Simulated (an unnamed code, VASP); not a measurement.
# GaSb in VASP and in the unnamed code

```
Ga Sb
1.0
    -2.76573    2.76573    1.58109
     2.76573   -2.76573    1.58109
     2.76573    2.76573   -1.58109
Ga Sb
1 1
Direct
  0.25000 0.75000 0.50000
  0.00000 0.00000 0.00000
```

Alike in both runs: task single point; functional PBE; k mesh 24 × 24 × 24; occupations gaussian, width 0.15 eV; no spin polarisation.

|  | VASP | unnamed code |
| --- | --- | --- |
| version | VASP 6.6.1 | unnamed code |
| potentials or method | VASP PAW PBE potentials, release 64 (Ga_d, Sb) | scalar-relativistic, plane waves, PAW |
| plane-wave cutoff (eV) | 520 | 420 |
| valence electrons in the cell | 18 | 28 |

```csv
,VASP,unnamed code,unnamed code less VASP
gap on the k mesh at the Fermi level (eV),none,none,-
pressure (GPa),0.0,0.0,-0.02
"traceless stress, the component that is largest in VASP (GPa)",-0.32,-0.28,+0.041
```

A gap of «none» marks a metal or a gap that the smearing closes. The functional is the same, so the differences come from potentials, cutoffs and numerics. VASP's potentials hold 18 valence electrons a cell and the unnamed code's 28, so a difference there can come from the potentials and not from the codes.

Spin-orbit coupling is off throughout.

Run times:

- unnamed code: 55 s of wall time on 1 thread of an Intel Xeon 6975P-C (Granite Rapids), started by `dft run input.yaml --threads 1 --pin off --max-ram 2560MiB --backend cpu --events-out ev --progress --plain --runs-dir out`.

Each run was timed once on a host shared with other jobs, which can slow it. A run may also have computed things that aren't shown. The unnamed code was a development build. These times show the scale of the cost.
